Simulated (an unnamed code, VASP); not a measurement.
CsBr in VASP and in the unnamed code

Contents of INCAR:

```
SYSTEM = CsBr
ALGO     = Normal         ! electronic algorithm
EDIFF    = 1E-6           ! SCF threshold, eV
ENCUT    = 500            ! plane-wave cutoff, eV
GGA      = PS             ! functional
GGA_COMPAT= .False.      
ISIF     = 2              ! what is computed and relaxed
ISMEAR   = 0              ! smearing method
LASPH    = .True.         ! aspherical terms in the spheres
LCHARG   = .False.        ! write CHGCAR
LORBIT   = 11             ! projections on sites
LORBMOM  = .True.       
LREAL    = .False.        ! projectors in reciprocal space
LSORBIT  = .True.         ! spin-orbit coupling
LWAVE    = .False.        ! write WAVECAR
MAGMOM   = 0 0 0 0 0 0    ! initial moments
NBANDS   = 28             ! bands
NELM     = 200            ! most SCF steps
PREC     = Accurate       ! precision mode
SIGMA    = 0.01           ! smearing width, eV
```

Contents of KPOINTS:

```
k-points
0
Gamma
  6 6 6
  0 0 0
```

Contents of POSCAR:

```
CsBr
1.0
    4.2401720674      0.0000000000      0.0000000000
    0.0000000000      4.2401720674      0.0000000000
    0.0000000000      0.0000000000      4.2401720674
Cs Br
1 1
Direct
   -0.0023583949     -0.0023583949     -0.0023583949
    0.5000000000      0.5000000000      0.5000000000
```

Input for the unnamed code:

```yaml
crystal:
  lattice:
    - [4.24017206741, 0.0, 0.0]
    - [0.0, 4.24017206741, 0.0]
    - [0.0, 0.0, 4.24017206741]
  atoms:
    - { symbol: Cs, position: [-0.002358394858, -0.002358394858, -0.002358394858] }
    - { symbol: Br, position: [0.5, 0.5, 0.5] }
kpoints:
  mp_grid: { grid: [6, 6, 6] }
scf:
  occupations: { method: fixed }
  convergence: { dr2_threshold: 1.0e-10 }
hamiltonian:
  xc: pbesol
  pseudopotentials: { kind: all_electron, lapw: { basis_error: 0.0005 } }
magnetization:
  noncollinear: true
  spin_orbit: true
output:
  forces: true
  stress: true
  eigenstates:
    kpoints:
      - [0.0, 0.0, 0.0]
      - [0.0, 0.5, 0.5]
      - [0.5, 0.0, 0.5]
      - [0.5, 0.5, 0.0]
      - [-0.5, -0.5, -0.5]
      - [0.0, -0.5, 0.0]
      - [0.0, 0.0, -0.5]
      - [-0.5, 0.0, 0.0]
  eigenvalues: true
```

Change from the starting cell: atom 1 moved by [-0.01, -0.01, -0.01] A.

Alike in both runs: task single point; functional PBEsol; k mesh 6 × 6 × 6; non-collinear spin, spin-orbit coupling.

|  | VASP | unnamed code |
| --- | --- | --- |
| version | VASP 6.6.1 | unnamed code |
| potentials or method | VASP PAW PBE potentials, release 64 (Cs_sv, Br), cutoff 500 eV | all-electron LAPW |
| occupations | gaussian, width 0.01 eV | fixed |

|  | VASP | unnamed code | unnamed code less VASP |
| --- | --- | --- | --- |
| pressure (GPa) | 0.1 | 0.0 | -0.05 |
| rms of the force components (eV/Å) | 0.009 | 0.009 | -0.0002 |

VASP's potentials were made for PBE, not for PBEsol. Atom by atom the forces differ by 0.000 eV/Å (rms over components). The unnamed code ran all-electron here, and VASP with PAW potentials.

Time and hardware:

- unnamed code: 74 s of wall time on 1 thread of an Arm Neoverse V2, started by `dft run input.yaml --threads 1 --pin off --max-ram 3072MiB --backend cpu --events-out ev --progress --plain --runs-dir out`.

Each run was timed once on a shared host, so it is rough. A time includes anything else that the run computed. The unnamed code was a development build. These times show the scale of the cost.
